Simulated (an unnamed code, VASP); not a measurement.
Ag in VASP and in the unnamed code

```
Ag
1.0
     2.93000   -0.01465   -0.01465
    -1.47769    2.54478   -0.00536
    -0.02395   -0.02395    4.79000
Ag
2
Direct
  0.33333 0.66667 0.25000
  0.66667 0.33333 0.75000
```

Change from the starting cell: equal xy, yz and zx shear strains of -1 %, crystal datasets.

Alike in both runs: task electric field gradients; functional LDA; k mesh 14 × 14 × 8; occupations fermi-dirac, width 0.05 eV; no spin polarisation.

|  | VASP | unnamed code |
| --- | --- | --- |
| version | VASP 6.6.1 | unnamed code |
| potentials or method | VASP PAW LDA potentials, release 64 (Ag), cutoff 520 eV | all-electron PAW with datasets made for the crystal, scalar-relativistic |

|  | VASP | unnamed code | unnamed code less VASP |
| --- | --- | --- | --- |
| pressure (GPa) | -10.4 | -10.6 | -0.15 |
| traceless stress, the component that is largest in VASP (GPa) | 0.30 | 0.29 | -0.005 |
| rms of the force components (eV/Å) | 0.005 | 0.005 | -0.0001 |
| size of Vzz on the site where it differs most (V/Å²) | 4.3 | 4.5 | +0.22 |

LDA's correlation is that of Perdew and Zunger in VASP and of Perdew and Wang (1992) in the unnamed code. Atom by atom the forces differ by 0.000 eV/Å (rms over components). The unnamed code ran all-electron here, and VASP with PAW potentials.

Time and hardware:

|  | VASP | unnamed code |
| --- | --- | --- |
| wall time | not given | 69 s |
| run on | 1 core | 1 thread |
| processor | AMD EPYC 7R43 (Zen 3) | Intel Xeon Platinum 8375C (Ice Lake) |
| launch command | `mpirun -np 1 vasp_std > vasp.out` | `dft run input.yaml --threads 1 --pin off --max-ram 3072MiB --backend cpu --events-out ev --progress --plain --runs-dir out` |

Each time is that of a single run on a host shared with other jobs, which can slow it. A time includes anything else that the run computed. The unnamed code was a development build.
